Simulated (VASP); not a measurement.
# WC2 (I4/mmm) in VASP: notebook, part 2 of 2

VASP 6.6.1. The steps go on from the part before.

**4. Single point, PBE**

This run uses another cell than the first one, of 9.25 Å³/atom.

The input, INCAR:

```
PREC = Accurate
ENCUT = 520
EDIFF = 1E-6
ISMEAR = 0
SIGMA = 0.1
LREAL = False
LASPH = True
NELM = 80
ALGO = Normal
ISIF = 2
LWAVE = False
LCHARG = False
GGA = PE
NBANDS = 18
```

The input, KPOINTS:

```
regular mesh
0
Gamma
  20 20 20
```

The input, POSCAR:

```
WC2
1.0
   -1.5200488817      1.5200488817      3.0028668730
    1.5200488817     -1.5200488817      3.0028668730
    1.5200488817      1.5200488817     -3.0028668730
C W
2 1
Direct
    0.3795120466      0.3795120466      0.0000000000
    0.6204879534      0.6204879534      0.0000000000
    0.0000000000      0.0000000000      0.0000000000
```

Potentials or basis: VASP PAW PBE potentials, release 64 (C, W_sv).

Started as:

```console
cat potpaw_PBE.64/C/POTCAR potpaw_PBE.64/W_sv/POTCAR > POTCAR
mpirun -np 1 vasp_std > vasp.out
```

OUTCAR:

```text
PREC = Accurate
   ENCUT = 520
   EDIFF = 1E-6
   ISMEAR = 0
   LREAL = False
   LASPH = True
   NELM = 80
   ISIF = 2
   GGA = PE

 ion  position               nearest neighbor table
   1  0.380  0.380  0.000-   2 1.45   3 2.27   3 2.27   3 2.27   3 2.27   3 2.28
   2  0.620  0.620  0.000-   1 1.45   3 2.27   3 2.27   3 2.27   3 2.27   3 2.28
   3  0.000  0.000  0.000-   2 2.27   2 2.27   2 2.27   1 2.27   2 2.27   1 2.27   1 2.27   1 2.27
                             1 2.28   2 2.28

  LATTYP: Found a body centered tetragonal cell.
 ALAT       =     3.0400977634
 C/A-ratio  =     1.9755067808

  Lattice vectors:

 A1 = (  -1.5200488817,   1.5200488817,   3.0028668730)
 A2 = (   1.5200488817,  -1.5200488817,   3.0028668730)
 A3 = (   1.5200488817,   1.5200488817,  -3.0028668730)

Analysis of symmetry for initial positions (statically):
=====================================================================
 Subroutine PRICEL returns:
 Original cell was already a primitive cell.

 Routine SETGRP: Setting up the symmetry group for a
 body centered tetragonal supercell.

 Subroutine GETGRP returns: Found 16 space group operations
[... 167 lines left out ...]
 E-fermi :  10.9520     XC(G=0): -13.4322

 val. band max:       10.9488066302   @ k =  -0.4500  -0.4500   0.4000
 cond. band min:      10.9531611649   @ k =  -0.1000  -0.4500   0.0500
 fundamental gap:      0.0043545347
 Fermi energy:        10.9519514358

 k-point     1 :       0.0000    0.0000    0.0000
  band No.  band energies     occupation
      1     -64.0833      2.00000
      2     -28.2953      2.00000
      3     -28.2953      2.00000
      4     -28.0206      2.00000
      5      -7.1066      2.00000
      6       2.1951      2.00000
[... 481 lines left out ...]
      5      -5.2611      2.00000
      6       0.9480      2.00000
[... 10 lines left out ...]
     17      20.5137      0.00000
     18      23.4735      0.00000

 [... further k-points ...]

------------------------ aborting loop because EDIFF is reached ----------------------------------------

  FORCE on cell =-STRESS in cart. coord.  units (eV):
  Direction    XX          YY          ZZ          XY          YZ          ZX
  --------------------------------------------------------------------------------------
  -------------------------------------------------------------------------------------
  Total        0.1912944      0.1912944      0.2302016      0.0000000     -0.0000000      0.0000000
  in kB       11.0433718     11.0433718     13.2894730      0.0000000     -0.0000000      0.0000000
  external PRESSURE =      11.7920722 kB  Pullay stress =       0.0000000 kB

 VOLUME and BASIS-vectors are now :
 -----------------------------------------------------------------------------
  energy-cutoff  :      520.00
  volume of cell :       27.75
      direct lattice vectors                 reciprocal lattice vectors
    -1.520048882  1.520048882  3.002866873     0.000000000  0.328936790  0.166507548
     1.520048882 -1.520048882  3.002866873     0.328936790  0.000000000  0.166507548
     1.520048882  1.520048882 -3.002866873     0.328936790  0.328936790  0.000000000

 POSITION                                       TOTAL-FORCE (eV/Angst)
 -----------------------------------------------------------------------------------
      0.00000      0.00000      2.27925         0.000000      0.000000     -0.098960
      0.00000      0.00000      3.72649        -0.000000     -0.000000      0.098960
      0.00000      0.00000      0.00000        -0.000000     -0.000000      0.000000
 -----------------------------------------------------------------------------------
    total drift:                               -0.000000     -0.000000      0.000000

  FREE ENERGIE OF THE ION-ELECTRON SYSTEM (eV)
  ---------------------------------------------------
  free  energy   TOTEN  =       -28.0247390879 eV

  energy  without entropy=      -28.0181925389  energy(sigma->0) =      -28.02146581
```

OSZICAR:

```text
N       E                     dE             d eps       ncg     rms          rms(c)
DAV:   1     0.146527232632E+03    0.14653E+03   -0.11608E+04 23108   0.133E+03
DAV:   2    -0.265135205793E+02   -0.17304E+03   -0.16850E+03 27432   0.358E+02
DAV:   3    -0.328887081765E+02   -0.63752E+01   -0.62826E+01 26802   0.632E+01
DAV:   4    -0.329520557891E+02   -0.63348E-01   -0.63170E-01 27102   0.658E+00
DAV:   5    -0.329525526518E+02   -0.49686E-03   -0.49679E-03 26298   0.604E-01    0.310E+01
DAV:   6    -0.286456334180E+02    0.43069E+01   -0.46148E+01 26772   0.359E+01    0.714E+00
DAV:   7    -0.280490332972E+02    0.59660E+00   -0.40522E+00 25800   0.128E+01    0.756E+00
DAV:   8    -0.280260009434E+02    0.23032E-01   -0.11785E-01 25014   0.261E+00    0.383E-01
DAV:   9    -0.280248410811E+02    0.11599E-02   -0.58705E-03 25598   0.448E-01    0.179E-01
DAV:  10    -0.280247427514E+02    0.98330E-04   -0.50747E-04 25406   0.195E-01    0.232E-02
DAV:  11    -0.280247401793E+02    0.25721E-05   -0.15319E-05 26064   0.333E-02    0.835E-03
DAV:  12    -0.280247390868E+02    0.10925E-05   -0.18822E-06 15454   0.107E-02    0.231E-03
DAV:  13    -0.280247390879E+02   -0.11337E-08   -0.17166E-07 13260   0.348E-03
   1 F= -.28024739E+02 E0= -.28021466E+02  d E =-.654655E-02
```

stdout:

```text
POSCAR found type information on POSCAR C W
 POSCAR found :  2 types and       3 ions
 scaLAPACK will be used
 LDA part: xc-table for (Slater+PW92), standard interpolation
 POSCAR, INCAR and KPOINTS ok, starting setup
 FFT: planning ... GRIDC
 FFT: planning ... GRID_SOFT
 FFT: planning ... GRID
 WAVECAR not read
 entering main loop
```

It took 5.7 min on 1 thread of Intel Xeon Platinum 8488C (Sapphire Rapids), shared host; peak memory 0.41 GiB.

Results:

- Free energy: -28.0247 eV
- Pressure: 1.2 GPa
- Largest force: 0.099 eV/Å
- Band gap on the k mesh: zero (bands 11 and 12 overlap by 3.76 eV)

Forces in eV/Å, atoms in the order of the input:
```
C    0.000  0.000 -0.099
C    0.000  0.000  0.099
W    0.000  0.000  0.000
```

Caveat: spin-orbit coupling is left out, which moves the levels of the heavy elements.

**5. Summary**

| task | cell | k mesh | cutoff (eV) | gap on the mesh (eV) | pressure (GPa) | largest force (eV/Å) |
| --- | --- | --- | --- | --- | --- | --- |
| single point | a = 3.680 Å, angles 130.9, 130.9, 71.9°, 3 atoms, atomic positions A | 10 × 10 × 10 | 520 | none | 1.2 | 0.10 |
| relaxation of cell and atoms | relaxed from a = 3.984 Å, angles 138.4, 138.4, 60.3°, 3 atoms, atomic positions B | 10 × 10 × 10 | 600 | none | 0.1 | 0.02 |
| single point | a = 3.693 Å, angles 131.4, 131.4, 71.2°, 3 atoms, atomic positions C | 20 × 20 × 20 | 520 | none | 1.2 | 0.10 |

Alike in all rows: level PBE; potentials or basis VASP PAW PBE potentials, release 64 (C, W_sv); no spin polarisation; smearing gaussian 0.1 eV.

Caveats: spin-orbit coupling is left out, which moves the levels of the heavy elements.

Total energies depend on the potentials used, so only differences within one code and one set of settings carry meaning.

The gap in the log of VASP goes by the Fermi energy; the results here count the filled bands.